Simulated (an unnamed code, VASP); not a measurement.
## Two plane-wave programs on Li2ZnO2

File INCAR:

```
SYSTEM = Li2ZnO2
ALGO = Normal
EDIFF = 1E-7
EDIFFG = -0.025
ENCUT = 600
GGA = PE
IBRION = 2
ISIF = 3
ISMEAR = 0
LASPH = .True.
LCHARG = .False.
LREAL = .False.
LWAVE = .False.
NELM = 60
NSW = 80
PREC = Accurate
SIGMA = 0.1
```

KPOINTS

```
k-points
0
Gamma
  4 4 4
  0 0 0
```

Contents of POSCAR:

```
Li2ZnO2
1.0
    4.6429731681     -0.0084333486      0.0673840767
   -0.0084333486      4.5243223517      0.0310622973
    0.0673840767      0.0310622973      4.6120446825
Li Zn O
4 2 4
Direct
    0.2247490594      0.2292705349      0.2666551672
    0.7123704610      0.7991209033      0.2449099595
    0.7435482450      0.2269187635      0.7202011481
    0.2603450613      0.7272160623      0.7900426989
   -0.0113186760      0.0283081610     -0.0265855580
    0.5369103974      0.5514989667      0.5137457349
    0.7558160128      0.7269593883      0.7436570630
    0.2979194323      0.2309930398      0.7500508208
    0.2429033127      0.7415394937      0.2744656353
    0.7367566943      0.2381746866      0.2228573303
```

Input for the unnamed code:

```yaml
crystal:
  lattice:
    - [4.6429731681, -0.0084333486, 0.0673840767]
    - [-0.0084333486, 4.5243223517, 0.0310622973]
    - [0.0673840767, 0.0310622973, 4.6120446825]
  atoms:
    - { symbol: Li, position: [0.2247490594, 0.2292705349, 0.2666551672] }
    - { symbol: Li, position: [0.712370461, 0.7991209033, 0.2449099595] }
    - { symbol: Li, position: [0.743548245, 0.2269187635, 0.7202011481] }
    - { symbol: Li, position: [0.2603450613, 0.7272160623, 0.7900426989] }
    - { symbol: Zn, position: [-0.011318676, 0.028308161, -0.026585558] }
    - { symbol: Zn, position: [0.5369103974, 0.5514989667, 0.5137457349] }
    - { symbol: O, position: [0.7558160128, 0.7269593883, 0.743657063] }
    - { symbol: O, position: [0.2979194323, 0.2309930398, 0.7500508208] }
    - { symbol: O, position: [0.2429033127, 0.7415394937, 0.2744656353] }
    - { symbol: O, position: [0.7367566943, 0.2381746866, 0.2228573303] }
basis:
  ecutwfc: 420
kpoints:
  mp_grid: { grid: [4, 4, 4] }
hamiltonian:
  xc: pbe
scf:
  occupations: { method: gaussian, width: 0.1 }
  lower_state_search: "off"
output:
  forces: true
  stress: true
  eigenvalues: true
relax:
  adjacent_minimum: "off"
  f_tol: 0.025
  max_steps: 60
  cell: { stress_tol: 0.25 }
```

Change from the starting cell: cell x1, atoms moved at random (sigma 0.15 Å) and cell strained at random (1.5 %), then relaxed without symmetry.

Alike in both runs: task relaxation of cell and atoms; functional PBE; k mesh 4 × 4 × 4; occupations gaussian, width 0.1 eV; no spin polarisation.

```csv
,VASP,unnamed code
version,VASP 6.6.1,unnamed code
potentials or method,"VASP PAW PBE potentials, release 64 (Li_sv, Zn, O), cutoff 600 eV","scalar-relativistic, plane waves, PAW"
valence electrons in the cell,60,60
```

|  | VASP | unnamed code | unnamed code less VASP |
| --- | --- | --- | --- |
| gap on the k mesh at the Fermi level, each at its own relaxed structure (eV) | 1.90 | 1.86 | -0.045 |
| relaxed volume (Å³/atom) | 11.36 | 11.61 | +0.257 |
| relaxed cell length with the largest relative difference (Å) | 5.059 | 5.264 | +0.2057 |

Noted on VASP's run: the cutoff is short for stress, so the pressure is rough; the volume moved by over 15 %.

Time and hardware:

- unnamed code: 197 s of wall time on 1 thread of an Intel Xeon 6975P-C (Granite Rapids), started by `dft run input.yaml --threads 1 --pin off --max-ram 2560MiB --backend cpu --events-out ev --progress --plain --runs-dir out`.

Each run was timed once on a host shared with other jobs, which can slow it. The unnamed code's time covers its whole relaxation, of 28 steps. The unnamed code was a development build. These times show the scale of the cost.
